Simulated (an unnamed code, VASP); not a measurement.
# CdSiN2 in VASP and in the unnamed code

The input POSCAR:

```
CdSiN2
1.0
    3.1640829258      0.0000000000      0.0000000000
   -1.5820414629      2.7401761935      0.0000000000
    0.0000000000      0.0000000000      5.8307572186
Cd Si N
1 1 2
Direct
    0.3333333333      0.6666666667      0.0069028054
    0.6666666667      0.3333333333      0.5254586258
    0.3333333333      0.6666666667      0.4120683588
    0.6666666667      0.3333333333      0.8055702100
```

The input INCAR.step1:

```
PREC = Accurate
ENCUT = 660
ISMEAR = -1
SIGMA = 0.02
LREAL = F
LASPH = T
NELM = 120
NBANDS = 21
GGA = PE
ALGO = Normal
EDIFF = 1E-5
LWAVE = T
LCHARG = F
GGA_COMPAT = F
```

The input INCAR.step2:

```
PREC = Accurate
ENCUT = 660
EDIFF = 1E-6
ISMEAR = -1
SIGMA = 0.02
LREAL = F
LASPH = T
NELM = 120
ALGO = Normal
ISIF = 2
LWAVE = F
LCHARG = F
METAGGA = R2SCAN
LMIXTAU = T
NBANDS = 21
ISTART = 1
GGA_COMPAT = F
```

File KPOINTS:

```
regular mesh
0
Gamma
  12 12 4
```

Input for the unnamed code:

```yaml
crystal:
  lattice:
    - [3.1640829258, 0.0, 0.0]
    - [-1.5820414629, 2.7401761935, 0.0]
    - [0.0, 0.0, 5.8307572186]
  atoms:
    - { symbol: Cd, position: [0.3333333333, 0.6666666667, 0.0069028054] }
    - { symbol: Si, position: [0.6666666667, 0.3333333333, 0.5254586258] }
    - { symbol: "N", position: [0.3333333333, 0.6666666667, 0.4120683588] }
    - { symbol: "N", position: [0.6666666667, 0.3333333333, 0.80557021] }
kpoints:
  mp_grid: { grid: [12, 12, 4] }
  band_path:
    path:
      - [0.0, 0.0, 0.0]
      - [0.5, 0.0, 0.0]
      - [0.3333333333, 0.3333333333, 0.0]
      - [0.0, 0.0, 0.5]
      - [0.5, 0.0, 0.5]
      - [0.3333333333, 0.3333333333, 0.5]
      - [0.0, 0.0, -0.010417]
      - [0.0, 0.0, 0.165771]
    npoints: 1
hamiltonian:
  xc: r2scan
scf:
  occupations: { method: fermi_dirac, width: 0.02 }
  n_extra_bands: 5
output:
  forces: true
  stress: true
  eigenvalues: true
  write_density: true
  write_potential: true
  elf: true
  volumetric_format: npy
```

Change from the starting cell: hydrostatic strain +1.5%.

Alike in both runs: task single point; functional r2SCAN; k mesh 12 × 12 × 4; occupations fermi-dirac, width 0.02 eV; no spin polarisation.

|  | VASP | unnamed code |
| --- | --- | --- |
| version | VASP 6.6.1 | unnamed code |
| potentials or method | VASP PAW PBE potentials, release 64 (Cd, Si, N) | plane waves, PAW |
| plane-wave cutoff (eV) | 660 | 500 |
| valence electrons in the cell | 26 | 34 |

```tsv
	VASP	unnamed code	unnamed code less VASP
pressure (GPa)	-5.2	-6.2	-1.05
traceless stress, the component that is largest in VASP (GPa)	-1.29	-1.19	+0.102
rms of the force components (eV/Å)	0.061	0.000	-0.0605
```

VASP's potentials were made for PBE, not for r2SCAN. Atom by atom the forces differ by 0.061 eV/Å (rms over components). The functional is the same, so the differences come from potentials, cutoffs and numerics. VASP's potentials hold 26 valence electrons a cell and the unnamed code's 34, so a difference there can come from the potentials and not from the codes.

Time and hardware:

|  | VASP | unnamed code |
| --- | --- | --- |
| wall time | not given | 13 s |
| run on | 1 core | 4 threads |
| processor | Intel Xeon 8259CL | Intel Xeon at 2.5 GHz (Skylake/Cascade Lake) |
| launch command | `mpirun -np 1 vasp_std > vasp.out` | `dft run input.yaml --threads 4 --pin off --max-ram 4608MiB --backend cpu --events-out ev --progress --plain --runs-dir out` |

Each run was timed once on a host shared with other jobs, which can slow it. A run may also have computed things that aren't shown. The unnamed code was a development build.
